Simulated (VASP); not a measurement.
# MnPb3O8 (a cell with a defect) in VASP: single point with r2SCAN

Aim: the single point of MnPb3O8 (a cell with a defect) with r2SCAN.

Everything below comes from runs of VASP 6.6.1. Logs are shortened: lines on timing, memory, paths and dates and some standing lists are left out, and cuts for length are marked.

## 1. The cell of the first run

The cell holds a defect, 12 atoms: a = 4.957 Å, b = 4.957 Å, c = 6.773 Å, α = 90.00°, β = 90.00°, γ = 90.00°.

## 2. Single point, r2SCAN

POSCAR

```
MnPb3O8
1.0
    4.9568000000      0.0000000000      0.0000000000
    0.0000000000      4.9568000000      0.0000000000
    0.0000000000      0.0000000000      6.7732000000
Pb Mn O
3 1 8
Direct
    0.0000000000      0.0000000000      0.0000000000
    0.5000000000      0.5000000000      0.2500000000
    0.5000000000      0.5000000000      0.7500000000
    0.0000000000      0.0000000000      0.5000000000
    0.3090000000      0.3090000000      0.0000000000
    0.3090000000      0.3090000000      0.5000000000
    0.1910000000      0.8090000000      0.2500000000
    0.1910000000      0.8090000000      0.7500000000
    0.6910000000      0.6910000000      0.0000000000
    0.6910000000      0.6910000000      0.5000000000
    0.8090000000      0.1910000000      0.2500000000
    0.8090000000      0.1910000000      0.7500000000
```

INCAR.step1

```
SYSTEM = MnPb3O8
PREC = Accurate
ENCUT = 520
ISMEAR = 0
SIGMA = 0.05
LREAL = .False.
LASPH = .True.
NELM = 60
NBANDS = 64
GGA = PE
ALGO = Normal
EDIFF = 1E-4
LWAVE = .True.
LCHARG = .False.
```

INCAR.step2

```
SYSTEM = MnPb3O8
PREC = Accurate
ENCUT = 520
EDIFF = 1E-6
ISMEAR = 0
SIGMA = 0.05
LREAL = .False.
LASPH = .True.
NELM = 60
ALGO = Normal
ISIF = 2
LWAVE = .False.
LCHARG = .False.
METAGGA = R2SCAN
LMIXTAU = .True.
NBANDS = 64
ISTART = 1
```

KPOINTS

```
Automatic mesh
0
Gamma
  3 3 2
  0 0 0
```

Potentials or basis: VASP PAW PBE potentials, release 64 (Pb_d, Mn_pv, O).

On the command line:

```
> cat potpaw_PBE.64/Pb_d/POTCAR potpaw_PBE.64/Mn_pv/POTCAR potpaw_PBE.64/O/POTCAR > POTCAR
> cp INCAR.step1 INCAR
> mpirun -np 1 vasp_std > vasp.out
> cp INCAR.step2 INCAR
> mpirun -np 1 vasp_std > vasp.out
```

OUTCAR:

```text
SYSTEM = MnPb3O8
   PREC = Accurate
   ENCUT = 520
   EDIFF = 1E-6
   ISMEAR = 0
   LREAL = .False.
   LASPH = .True.
   NELM = 60
   ISIF = 2
   METAGGA = R2SCAN
   ISTART = 1

 ion  position               nearest neighbor table
   1  0.000  0.000  0.000-   7 2.16   8 2.16  11 2.16  12 2.16   5 2.17   9 2.17   4 3.39   4 3.39
                             2 3.89   3 3.89   2 3.89   3 3.89   2 3.89   3 3.89   2 3.89   3 3.89
   2  0.500  0.500  0.250-   5 2.16   6 2.16   9 2.16  10 2.16   7 2.17  11 2.17   3 3.39   3 3.39
                             1 3.89   1 3.89   1 3.89   1 3.89
   3  0.500  0.500  0.750-   5 2.16   6 2.16   9 2.16  10 2.16   8 2.17  12 2.17   2 3.39   2 3.39
                             1 3.89   1 3.89   1 3.89   1 3.89
   4  0.000  0.000  0.500-   7 2.16   8 2.16  11 2.16  12 2.16   6 2.17  10 2.17   1 3.39   1 3.39

   5  0.309  0.309  0.000-   2 2.16   3 2.16   1 2.17
   6  0.309  0.309  0.500-   2 2.16   3 2.16   4 2.17
   7  0.191  0.809  0.250-   1 2.16   4 2.16   2 2.17
   8  0.191  0.809  0.750-   1 2.16   4 2.16   3 2.17
   9  0.691  0.691  0.000-   2 2.16   3 2.16   1 2.17
  10  0.691  0.691  0.500-   2 2.16   3 2.16   4 2.17
  11  0.809  0.191  0.250-   1 2.16   4 2.16   2 2.17
  12  0.809  0.191  0.750-   1 2.16   4 2.16   3 2.17

  LATTYP: Found a simple tetragonal cell.
 ALAT       =     4.9568000000
 C/A-ratio  =     1.3664460943

  Lattice vectors:

 A1 = (   4.9568000000,   0.0000000000,   0.0000000000)
 A2 = (   0.0000000000,   4.9568000000,   0.0000000000)
 A3 = (   0.0000000000,   0.0000000000,   6.7732000000)

Analysis of symmetry for initial positions (statically):
=====================================================================
 Subroutine PRICEL returns:
 Original cell was already a primitive cell.

 Routine SETGRP: Setting up the symmetry group for a
 simple tetragonal supercell.

 Subroutine GETGRP returns: Found  8 space group operations
 (whereof  8 operations were pure point group operations)
 out of a pool of 16 trial point group operations.

The static configuration has the point symmetry D_2h.

Analysis of symmetry for dynamics (positions and initial velocities):
=====================================================================
 Subroutine PRICEL returns:
 Original cell was already a primitive cell.

 Routine SETGRP: Setting up the symmetry group for a
 simple tetragonal supercell.

 Subroutine GETGRP returns: Found  8 space group operations
 (whereof  8 operations were pure point group operations)
[... 118 lines left out ...]
   EMIN   =  10.00;   EMAX   =-10.00  energy-range for DOS
   EFERMI =   0.00;   METHOD = LEGACY
   ISMEAR =     0;   SIGMA  =   0.05  broadening in eV -4-tet -1-fermi 0-gaus
   EFERMI_NEDOS =   21; number of points for ismear=-14 and -15
   IALGO  =     38    algorithm
   IMIX   =      4    mixing-type and parameters
     AMIX     =   0.40;   BMIX     =  1.00
     AMIX_MAG =   1.60;   BMIX_MAG =  1.00
  volume/ion in A,a.u.               =      13.87        93.59
  Fermi-wavevector in a.u.,A,eV,Ry     =   1.395152  2.636456 26.483066  1.946450
  Thomas-Fermi vector in A             =   2.518632
   LORBIT       =      0    0 simple, 1 ext, 2 COOP (PROOUT), +10 PAW based schemes
   METAGGA = R2SCAN    functional components
   LHFCALC =     F    Hartree Fock is set to
   AEXX    =    0.0000 exact exchange contribution
   IVDW    =     0    specifies the selected vdW correction
   LEPSILON=     F    determine dielectric tensor
   LRPA    =     F    only Hartree local field effects (RPA)
 non-spin polarized calculation
 Gauss-broadening in eV      SIGMA  =   0.05
  energy-cutoff  :      520.00
  volume of cell :      166.42
 maximum number of plane-waves:      4510
 NGX is ok and might be reduce to    40
   NGX = 19   NGY = 19   NGZ = 25

 number of electron     103.0000000 magnetization

 Free energy of the ion-electron system (eV)
  ---------------------------------------------------
  ext. energy  EPLUGINS =         0.00000000
  ---------------------------------------------------
  free energy    TOTEN  =      -240.89881098 eV

  energy without entropy =     -240.88851789  energy(sigma->0) =     -240.89366443

 E-fermi :   3.4850     XC(G=0): -11.2277

 val. band max:        3.4519839223   @ k =   0.3333   0.3333   0.0000
 cond. band min:       3.5384718627   @ k =   0.3333   0.0000   0.0000
 fundamental gap:      0.0864879404
 Fermi energy:         3.4850383867

 k-point     1 :       0.0000    0.0000    0.0000
  band No.  band energies     occupation
      1     -47.2802      2.00000
      2     -46.4619      2.00000
      3     -46.3975      2.00000
      4     -16.0844      2.00000
      5     -15.6380      2.00000
      6     -15.6373      2.00000
[... 517 lines left out ...]
     62      12.1688      0.00000
     63      13.0411      0.00000
 [bands above 63 left out]

------------------------ aborting loop because EDIFF is reached ----------------------------------------

  FORCE on cell =-STRESS in cart. coord.  units (eV):
  Direction    XX          YY          ZZ          XY          YZ          ZX
  --------------------------------------------------------------------------------------
  -------------------------------------------------------------------------------------
  Total       -8.4059944     -8.4059944    -10.2273154     -1.5299075      0.0000000      0.0000000
  in kB      -80.9287789    -80.9287789    -98.4635609    -14.7291972      0.0000000      0.0000000
  external PRESSURE =     -86.7737062 kB  Pullay stress =       0.0000000 kB

 VOLUME and BASIS-vectors are now :
 -----------------------------------------------------------------------------
  energy-cutoff  :      520.00
  volume of cell :      166.42
      direct lattice vectors                 reciprocal lattice vectors
     4.956800000  0.000000000  0.000000000     0.201743060  0.000000000  0.000000000
     0.000000000  4.956800000  0.000000000     0.000000000  0.201743060  0.000000000
     0.000000000  0.000000000  6.773200000     0.000000000  0.000000000  0.147640702

 POSITION                                       TOTAL-FORCE (eV/Angst)
 -----------------------------------------------------------------------------------
      0.00000      0.00000      0.00000        -0.000000      0.000000      0.000000
      2.47840      2.47840      1.69330        -0.000000      0.000000     -0.003164
      2.47840      2.47840      5.07990        -0.000000      0.000000      0.003164
      0.00000      0.00000      3.38660        -0.000000      0.000000      0.000000
      1.53165      1.53165      0.00000        -0.109875     -0.109875      0.000000
      1.53165      1.53165      3.38660        -2.193169     -2.193169      0.000000
      0.94675      4.01005      1.69330        -1.000319      1.000319      1.976661
      0.94675      4.01005      5.07990        -1.000319      1.000319     -1.976661
      3.42515      3.42515      0.00000         0.109875      0.109875      0.000000
      3.42515      3.42515      3.38660         2.193169      2.193169      0.000000
      4.01005      0.94675      1.69330         1.000319     -1.000319      1.976661
      4.01005      0.94675      5.07990         1.000319     -1.000319     -1.976661
 -----------------------------------------------------------------------------------
    total drift:                                0.000000     -0.000000     -0.000000

  FREE ENERGIE OF THE ION-ELECTRON SYSTEM (eV)
  ---------------------------------------------------
  free  energy   TOTEN  =      -240.8988109786 eV

  energy  without entropy=     -240.8885178884  energy(sigma->0) =     -240.89366443
```

Wall time 6.5 min (1 thread of AMD EPYC 7R13 (Zen 3), shared host); peak memory 0.3 GiB.

Results:

| Property | Result |
| --- | --- |
| Free energy | -240.8988 eV |
| Pressure | -8.7 GPa |
| Largest force | 3.102 eV/Å |
| Band gap on the k mesh | zero (an odd number of electrons rules out a gap without spin polarisation) |

Forces in eV/Å, atoms in the order of the input:
```
Pb   0.000  0.000  0.000
Pb   0.000  0.000 -0.003
Pb   0.000  0.000  0.003
Mn   0.000  0.000  0.000
O   -0.110 -0.110  0.000
O   -2.193 -2.193  0.000
O   -1.000  1.000  1.977
O   -1.000  1.000 -1.977
O    0.110  0.110  0.000
O    2.193  2.193  0.000
O    1.000 -1.000  1.977
O    1.000 -1.000 -1.977
```

Stress tensor (GPa, compression positive):
```
-8.09 -1.47  0.00
-1.47 -8.09  0.00
 0.00  0.00 -9.85
```

Caveat: the k points lie up to 0.46 Å⁻¹ apart, too coarse for converged energies and pressures of a metal; the PAW data sets were made with another functional, which shifts forces and pressure a little; spin-orbit coupling is left out, which moves the levels of the heavy elements; an odd number of electrons without spin polarisation forces a metal; a magnetic or distorted state may lie lower; the run has no spin polarisation; semilocal functionals often make such compounds metallic where correlation or magnetic order opens a gap, which also shifts bond lengths.
